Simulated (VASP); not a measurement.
# Si2Sn5 (F-43m) in VASP: single point with PBE

Aim: the single point of Si2Sn5 with PBE.

Everything below comes from runs of VASP 6.6.1. Logs are shortened: lines on timing, memory, paths and dates and some standing lists are left out, and cuts for length are marked.

## 1. The cell of the first run

Symmetry: F-43m, No. 216, cubic system. Conventional cell: a = 10.426 Å, b = 10.426 Å, c = 10.426 Å, α = 90.00°, β = 90.00°, γ = 90.00°. Within 5.8 Å of Si (site symmetry -43m) lie 16 Sn at 4.43 to 4.51 Å and 4 Si at 4.51 Å. Si (site symmetry -43m) has 18 Sn at 4.27 to 5.21 Å and 4 Si at 4.51 Å within 5.6 Å. Sn (site symmetry 3m) has 4 Sn at 2.72 to 2.93 Å within 3.6 Å. Within 3.6 Å of Sn (site symmetry -43m) lie 4 Sn at 2.72 Å.

The cell was generated, and may not be a known phase.

## 2. Single point, PBE

Contents of INCAR:

```
SYSTEM = Si2Sn5
PREC = Accurate
ENCUT = 500
EDIFF = 1E-6
ISMEAR = 0
SIGMA = 0.2
LREAL = .FALSE.
LASPH = .TRUE.
NELM = 120
ALGO = Normal
ISIF = 2
LWAVE = .FALSE.
LCHARG = .FALSE.
GGA = PE
NBANDS = 48
GGA_COMPAT = .FALSE.
```

Contents of KPOINTS:

```
Automatic mesh
0
G
  3 3 3
  0 0 0
```

Contents of POSCAR:

```
Si2Sn5
1.0
    0.0000000000      5.2130629451      5.2130629451
    5.2130629451      0.0000000000      5.2130629451
    5.2130629451      5.2130629451      0.0000000000
Si Sn
2 5
Direct
    0.0000000000      0.0000000000      0.0000000000
    0.2500000000      0.2500000000      0.2500000000
    0.5991929124      0.5991929124      0.5991929124
    0.5991929124      0.5991929124      0.2024212629
    0.5991929124      0.2024212629      0.5991929124
    0.2024212629      0.5991929124      0.5991929124
    0.7500000000      0.7500000000      0.7500000000
```

Potentials or basis: VASP PAW PBE potentials, release 64 (Si, Sn_d).

Launch:

```sh
$ cat potpaw_PBE.64/Si/POTCAR potpaw_PBE.64/Sn_d/POTCAR > POTCAR
$ mpirun -np 1 vasp_std > vasp.out
```

OUTCAR:

```text
SYSTEM = Si2Sn5
   PREC = Accurate
   ENCUT = 500
   EDIFF = 1E-6
   ISMEAR = 0
   LREAL = .FALSE.
   LASPH = .TRUE.
   NELM = 120
   ISIF = 2
   GGA = PE

 ion  position               nearest neighbor table
   1  0.000  0.000  0.000-
   2  0.250  0.250  0.250-
   3  0.599  0.599  0.599-   7 2.72   5 2.93   6 2.93   4 2.93
   4  0.599  0.599  0.202-   7 2.72   5 2.93   6 2.93   3 2.93
   5  0.599  0.202  0.599-   7 2.72   4 2.93   6 2.93   3 2.93
   6  0.202  0.599  0.599-   7 2.72   4 2.93   5 2.93   3 2.93
   7  0.750  0.750  0.750-   3 2.72   4 2.72   5 2.72   6 2.72

  LATTYP: Found a face centered cubic cell.
 ALAT       =    10.4261258902

  Lattice vectors:

 A1 = (   0.0000000000,   5.2130629451,   5.2130629451)
 A2 = (   5.2130629451,   0.0000000000,   5.2130629451)
 A3 = (   5.2130629451,   5.2130629451,   0.0000000000)

Analysis of symmetry for initial positions (statically):
=====================================================================
 Subroutine PRICEL returns:
 Original cell was already a primitive cell.

 Routine SETGRP: Setting up the symmetry group for a
 face centered cubic supercell.

 Subroutine GETGRP returns: Found 24 space group operations
 (whereof 24 operations were pure point group operations)
 out of a pool of 48 trial point group operations.

The static configuration has the point symmetry T_d .

Analysis of symmetry for dynamics (positions and initial velocities):
=====================================================================
 Subroutine PRICEL returns:
 Original cell was already a primitive cell.

 Routine SETGRP: Setting up the symmetry group for a
 face centered cubic supercell.

 Subroutine GETGRP returns: Found 24 space group operations
 (whereof 24 operations were pure point group operations)
 out of a pool of 48 trial point group operations.

The dynamic configuration has the point symmetry T_d .

 Subroutine INISYM returns: Found 24 space group operations
 (whereof 24 operations are pure point group operations),
 and found     1 'primitive' translations

----------------------------------------------------------------------------------------

                                     Primitive cell

  volume of cell :     283.3407

  direct lattice vectors                    reciprocal lattice vectors
[... 78 lines left out ...]
   EDIFFG = 0.1E-04   stopping-criterion for IOM
   NSW    =      0    number of steps for IOM
   IBRION =     -1    ionic relax: 0-MD 1-quasi-New 2-CG
   NFREE  =      0    steps in history (QN), initial steepest desc. (CG)
   ISIF   =      2    stress and relaxation
   ISYM   =      2    0-nonsym 1-usesym 2-fastsym
   POTIM  = 0.5000    time-step for ionic-motion
   TEBEG  =    0.0;   TEEND  =   0.0 temperature during run
   PSTRESS=    0.0 pullay stress
   NELECT =      78.0000    total number of electrons
   NUPDOWN=      -1.0000    fix difference up-down
   EMIN   =  10.00;   EMAX   =-10.00  energy-range for DOS
   EFERMI =   0.00;   METHOD = LEGACY
   ISMEAR =     0;   SIGMA  =   0.20  broadening in eV -4-tet -1-fermi 0-gaus
   EFERMI_NEDOS =   21; number of points for ismear=-14 and -15
   IALGO  =     38    algorithm
   IMIX   =      4    mixing-type and parameters
     AMIX     =   0.40;   BMIX     =  1.00
     AMIX_MAG =   1.60;   BMIX_MAG =  1.00
  volume/ion in A,a.u.               =      40.48       273.15
  Fermi-wavevector in a.u.,A,eV,Ry     =   1.064968  2.012499 15.431153  1.134158
  Thomas-Fermi vector in A             =   2.200504
   LORBIT       =      0    0 simple, 1 ext, 2 COOP (PROOUT), +10 PAW based schemes
   GGA     = PE    functional components
   LHFCALC =     F    Hartree Fock is set to
   AEXX    =    0.0000 exact exchange contribution
   IVDW    =     0    specifies the selected vdW correction
   LEPSILON=     F    determine dielectric tensor
   LRPA    =     F    only Hartree local field effects (RPA)
 non-spin polarized calculation
 Gauss-broadening in eV      SIGMA  =   0.20
  energy-cutoff  :      500.00
  volume of cell :      283.34
 maximum number of plane-waves:      7239
 NGX is ok and might be reduce to    54

 number of electron      78.0000003 magnetization

 Free energy of the ion-electron system (eV)
  ---------------------------------------------------
  ext. energy  EPLUGINS =         0.00000000
  ---------------------------------------------------
  free energy    TOTEN  =       -20.51324562 eV

  energy without entropy =      -20.39069106  energy(sigma->0) =      -20.45196834

 E-fermi :   3.2392     XC(G=0):  -8.0080

 val. band max:        3.1458305438   @ k =  -0.3333   0.3333   0.0000
 cond. band min:       3.3806823989   @ k =  -0.3333   0.3333   0.0000
 fundamental gap:      0.2348518551
 Fermi energy:         3.2391813060

 k-point     1 :       0.0000    0.0000    0.0000
  band No.  band energies     occupation
      1     -18.7616      2.00000
      2     -18.7616      2.00000
      3     -18.7616      2.00000
      4     -18.6736      2.00000
      5     -18.6736      2.00000
      6     -18.6704      2.00000
[... 193 lines left out ...]
     47       4.8753      0.00000
     48       5.5451      0.00000

------------------------ aborting loop because EDIFF is reached ----------------------------------------

  FORCE on cell =-STRESS in cart. coord.  units (eV):
  Direction    XX          YY          ZZ          XY          YZ          ZX
  --------------------------------------------------------------------------------------
  -------------------------------------------------------------------------------------
  Total        0.1816882      0.1816882      0.1816882      0.0000000      0.0000000     -0.0000000
  in kB        1.0273735      1.0273735      1.0273735      0.0000000      0.0000000     -0.0000000
  external PRESSURE =       1.0273735 kB  Pullay stress =       0.0000000 kB

 VOLUME and BASIS-vectors are now :
 -----------------------------------------------------------------------------
  energy-cutoff  :      500.00
  volume of cell :      283.34
      direct lattice vectors                 reciprocal lattice vectors
     0.000000000  5.213062945  5.213062945    -0.095912903  0.095912903  0.095912903
     5.213062945  0.000000000  5.213062945     0.095912903 -0.095912903  0.095912903
     5.213062945  5.213062945  0.000000000     0.095912903  0.095912903 -0.095912903

 POSITION                                       TOTAL-FORCE (eV/Angst)
 -----------------------------------------------------------------------------------
      0.00000      0.00000      0.00000        -0.000000     -0.000000     -0.000000
      2.60653      2.60653      2.60653        -0.000000     -0.000000     -0.000000
      6.24726      6.24726      6.24726        -0.002357     -0.002357     -0.002357
      4.17887      4.17887      6.24726         0.002357      0.002357     -0.002357
      4.17887      6.24726      4.17887         0.002357     -0.002357      0.002357
      6.24726      4.17887      4.17887        -0.002357      0.002357      0.002357
      7.81959      7.81959      7.81959        -0.000000     -0.000000     -0.000000
 -----------------------------------------------------------------------------------
    total drift:                               -0.000000     -0.000000     -0.000001

  FREE ENERGIE OF THE ION-ELECTRON SYSTEM (eV)
  ---------------------------------------------------
  free  energy   TOTEN  =       -20.5132456227 eV

  energy  without entropy=      -20.3906910614  energy(sigma->0) =      -20.45196834
```

OSZICAR:

```text
N       E                     dE             d eps       ncg     rms          rms(c)
DAV:   1     0.748116880962E+03    0.74812E+03   -0.36871E+04   392   0.191E+03
DAV:   2     0.822250582355E+02   -0.66589E+03   -0.65149E+03   384   0.537E+02
DAV:   3    -0.155491983197E+02   -0.97774E+02   -0.94477E+02   448   0.189E+02
DAV:   4    -0.208028713993E+02   -0.52537E+01   -0.51808E+01   432   0.482E+01
DAV:   5    -0.209883123737E+02   -0.18544E+00   -0.18532E+00   528   0.893E+00    0.481E+00
DAV:   6    -0.206031211003E+02    0.38519E+00   -0.15318E+00   520   0.396E+00    0.261E+00
DAV:   7    -0.205273065000E+02    0.75815E-01   -0.33755E-01   448   0.381E+00    0.179E+00
DAV:   8    -0.205340259282E+02   -0.67194E-02   -0.12618E-01   440   0.196E+00    0.104E+00
DAV:   9    -0.205128474569E+02    0.21178E-01   -0.45330E-02   496   0.952E-01    0.209E-01
DAV:  10    -0.205130981060E+02   -0.25065E-03   -0.97008E-03   440   0.707E-01    0.121E-01
DAV:  11    -0.205131946409E+02   -0.96535E-04   -0.11002E-03   496   0.198E-01    0.482E-02
DAV:  12    -0.205132295344E+02   -0.34893E-04   -0.15871E-04   456   0.103E-01    0.232E-02
DAV:  13    -0.205132434406E+02   -0.13906E-04   -0.37111E-05   448   0.626E-02    0.583E-03
DAV:  14    -0.205132454073E+02   -0.19667E-05   -0.42885E-06   376   0.186E-02    0.301E-03
DAV:  15    -0.205132456227E+02   -0.21538E-06   -0.14346E-06   280   0.128E-02
   1 F= -.20513246E+02 E0= -.20451968E+02  d E =-.122555E+00
```

stdout:

```text
POSCAR found type information on POSCAR SiSn
 POSCAR found :  2 types and       7 ions
 scaLAPACK will be used
 LDA part: xc-table for (Slater+PW92), standard interpolation
 POSCAR, INCAR and KPOINTS ok, starting setup
 FFT: planning ... GRIDC
 FFT: planning ... GRID_SOFT
 FFT: planning ... GRID
 WAVECAR not read
 entering main loop
```

It took 1.8 min on 1 thread of Intel Xeon 8481C, shared host; peak memory 0.4 GiB.

Results:

| Property | Result |
| --- | --- |
| Free energy | -20.5132 eV |
| Pressure | 0.1 GPa |
| Largest force | 0.004 eV/Å |
| Band gap on the k mesh | zero (bands 39 and 40 overlap by 0.64 eV) |

Forces in eV/Å, atoms in the order of the input:
```
Si   0.000  0.000  0.000
Si   0.000  0.000  0.000
Sn  -0.002 -0.002 -0.002
Sn   0.002  0.002 -0.002
Sn   0.002 -0.002  0.002
Sn  -0.002  0.002  0.002
Sn   0.000  0.000  0.000
```

Caveat: semilocal functionals underestimate gaps, and a narrow one can read as zero; spin-orbit coupling is left out, which moves the levels of the heavy elements.

The gap in the log of VASP goes by the Fermi energy; the results here count the filled bands.